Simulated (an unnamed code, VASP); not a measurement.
**One calculation of Au2S3, two programs**

```
S Au
1.0
     1.87105    1.08025    7.55828
    -1.87105    1.08025    7.55828
     0.00000   -2.16050    7.55828
S Au
3 2
Direct
  0.00000 0.00000 0.00000
  0.20934 0.20934 0.20934
  0.79066 0.79066 0.79066
  0.40212 0.40212 0.40212
  0.59788 0.59788 0.59788
```

Alike in both runs: functional PBE; k mesh 12 × 12 × 12; occupations gaussian, width 0.1 eV; no spin polarisation.

The unnamed code relaxed the structure, and its values are those at the end. VASP's run is a single point on that final structure, the one shown.

|  | VASP | unnamed code |
| --- | --- | --- |
| version | VASP 6.6.1 | unnamed code |
| potentials or method | VASP PAW PBE potentials, release 64 (S, Au) | scalar-relativistic, plane waves, PAW |
| plane-wave cutoff (eV) | 520 | 420 |
| valence electrons in the cell | 40 | 56 |

VASP gave:

| Property | Result |
| --- | --- |
| gap on the k mesh at the Fermi level (eV) | none |
| pressure (GPa) | -0.3 |
| rms of the force components (eV/Å) | 0.005 |

Problem. Which values does the unnamed code return?

Solution. gap on the k mesh at the Fermi level (eV): none; pressure (GPa): 0.0; rms of the force components (eV/Å): 0.000.

A gap of «none» marks a metal or a gap that the smearing closes. VASP's potentials hold 40 valence electrons a cell and the unnamed code's 56, so a difference there can come from the potentials and not from the codes.

Neither program's run includes spin-orbit coupling.

How long it took:

- unnamed code: 196 s of wall time on 1 thread of an Arm Neoverse V1, started by `dft run input.yaml --threads 1 --pin off --max-ram 2560MiB --backend cpu --events-out ev --progress --plain --runs-dir out`.

Each run was timed once on a host shared with other jobs, which can slow it. The unnamed code's time covers its whole relaxation, of 6 steps. The unnamed code was a development build. These times show the scale of the cost.
